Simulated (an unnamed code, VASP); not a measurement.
## SnO2: VASP beside the unnamed code

```
Sn O
1.0
     3.21449    0.00000    0.00000
    -1.60724    2.78383    0.00000
     0.00000    0.00000   22.03237
Sn O
1 2
Cartesian
  0.0000 0.0000 11.0162
  0.0000 1.8559 12.0324
  1.6072 0.9279 10.0000
```

Alike in both runs: task single point; functional PBE; dispersion D3(BJ); k mesh 39 × 39 × 1; occupations gaussian, width 0.05 eV; no spin polarisation.

```csv
,VASP,unnamed code
version,VASP 6.6.1,unnamed code
potentials or method,"VASP PAW PBE potentials, release 64 (Sn_d, O), cutoff 520 eV","scalar-relativistic, plane waves, PAW"
valence electrons in the cell,26,26
```

|  | VASP | unnamed code | unnamed code less VASP |
| --- | --- | --- | --- |
| gap on the k mesh at the Fermi level (eV) | 2.66 | 2.69 | +0.024 |
| rms of the force components (eV/Å) | 0.025 | 0.000 | -0.0244 |

Atom by atom the forces differ by 0.024 eV/Å (rms over components). The unnamed code's warnings: published levels not confirmed, xc potential rough in thin density.

Cost of the runs:

|  | VASP | unnamed code |
| --- | --- | --- |
| wall time | not given | 135 s |
| run on | 1 core | 1 thread |
| processor | Intel Xeon 6975P-C | AMD EPYC 7571 |
| launch command | `mpirun -np 1 vasp_std > vasp.out` | `dft run input.yaml --threads 1 --pin off --max-ram 2211MiB --backend cpu --events-out ev --progress --plain --runs-dir out` |

Each time is that of a single run on a host shared with other jobs, which can slow it. A time includes anything else that the run computed. The unnamed code was a development build. These times show the scale of the cost.
